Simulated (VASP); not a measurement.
# Ga: relaxation of cell and atoms with PBEsol

Crystal: Ga.

```
CELL_PARAMETERS angstrom
0.00000 2.97961 2.97961
2.97961 0.00000 2.97961
2.97961 2.97961 0.00000
ATOMIC_POSITIONS crystal
Ga 0.12500 0.12500 0.12500
Ga 0.87500 0.87500 0.87500
```

This isn't the form of Ga at room conditions, which is orthorhombic.

```
Program                : VASP 6.6.1
Task                   : relaxation of cell and atoms
Functional             : PBEsol
Potentials or basis    : VASP PAW PBE potentials, release 64 (Ga_d)
Cutoff                 : 500 eV
k mesh                 : 9 × 9 × 9
Occupations            : fermi-dirac, width 0.1 eV
Spin                   : no spin polarisation
Dipole correction      : no
Further INCAR settings : ALGO = Normal; EDIFF = 1e-07; IBRION = 2; EDIFFG = -0.01; NSW = 80; ISIF = 3
```

```
Relaxed volume                        : 23.86 Å³/atom
Relaxed cell                          : a = 4.071 Å, b = 4.071 Å, c = 4.071 Å, α = 60.00°, β = 60.00°, γ = 60.00°
Space group after relaxing (to 0.1 Å) : Fd-3m (No. 227)
Energy gained by relaxing             : 30.4 meV/atom
Ionic steps                           : 4
Pressure after relaxing               : 0.0 GPa
Band gap on the k mesh                : zero (bands 13 and 14 overlap by 4.02 eV)
```

The path:
```csv
step,energy change (eV),largest force (eV/Å),pressure (GPa),volume (Å³)
1,0.0000,0.0000,-3.44,52.91
2,-0.0584,0.0000,-0.77,48.68
3,-0.0607,0.0000,-0.07,47.81
4,-0.0607,0.0000,0.03,47.71
```

Final structure:
```cif
data_structure
_symmetry_space_group_name_H-M 'P 1'
_symmetry_Int_Tables_number 1
_cell_length_a 4.0711
_cell_length_b 4.0711
_cell_length_c 4.0711
_cell_angle_alpha 60.000
_cell_angle_beta 60.000
_cell_angle_gamma 60.000
_cell_volume 47.71
loop_
_atom_site_label
_atom_site_type_symbol
_atom_site_fract_x
_atom_site_fract_y
_atom_site_fract_z
_atom_site_occupancy
Ga1 Ga 0.12500 0.12500 0.12500 1
Ga2 Ga 0.87500 0.87500 0.87500 1
```

Levels at points of the mesh, in eV from the Fermi level:
```csv
k point,band 11,band 12,band 13,band 14,band 15,band 16
"(0.00, 0.00, 0.00)",-9.66,2.90,2.90,2.90,4.02,4.94
```

It took 54 s on 1 thread of Intel Xeon 8481C, on a shared host, peak memory 0.19 GiB.

Caveat: the PAW data sets were made with another functional, which shifts forces and pressure a little.
